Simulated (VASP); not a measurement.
Set up this calculation in VASP 6.6.1, as the native input.

| Quantity | Value |
| --- | --- |
| Task | single point |
| Functional | LDA |
| Potentials or basis | VASP PAW LDA potentials, release 64 (Sc_sv, H) |
| Cutoff | 520 eV |
| k mesh | 4 × 6 × 1 |
| Occupations | gaussian, width 0.1 eV |
| Spin | no spin polarisation |
| Dipole correction | yes |
| Further INCAR settings | ALGO = Normal; EDIFF = 1e-07; NBANDS = 54 |

The structure of Sc8H lies in POSCAR:

```
Sc8H
1.0
    6.4591689165      0.0000000000      0.0000000000
    0.0000000000      4.9849552023      0.0000000000
    0.0000000000      0.0000000000     19.0264987477
Sc H
8 1
Direct
    0.0000000000      0.7500000000      0.2102331098
    0.5000000000      0.7500000000      0.2102331098
    0.2500000000      0.2500000000      0.2592332301
    0.7500000000      0.2500000000      0.2592332301
    0.2500000000      0.7500000000      0.3431453096
    0.7500000000      0.7500000000      0.3431453096
    0.0000000000      0.2500000000      0.3955798094
    0.5000000000      0.2500000000      0.3955798094
    0.2500000000      0.2500000000      0.4581330587
```

These files were run (other wordings do the same):

INCAR

```
  PREC = Accurate
  ENCUT = 520
  EDIFF = 1E-7
  ISMEAR = 0
  SIGMA = 0.1
  LREAL = False
  LASPH = True
  NELM = 100
  ALGO = Normal
  ISIF = 2
  LWAVE = False
  LCHARG = False
  LDIPOL = True
  IDIPOL = 3
  DIPOL = 0.5 0.5 0.319
  GGA = CA
  NBANDS = 54
```

KPOINTS

```
regular mesh
0
Gamma
  4 6 1
```

Potentials or basis: VASP PAW LDA potentials, release 64 (Sc_sv, H).

Command:

```bash
$ cat potpaw_LDA.64/Sc_sv/POTCAR potpaw_LDA.64/H/POTCAR > POTCAR
$ mpirun -np 1 vasp_std > vasp.out
```

Results of the run:

- Largest force: 0.698 eV/Å
- Band gap on the k mesh: zero (an odd number of electrons rules out a gap without spin polarisation)

Wall time 8.6 min on 1 thread of Intel(R) Xeon(R) 6975P-C (Granite Rapids), on a shared host, peak memory 0.63 GiB.
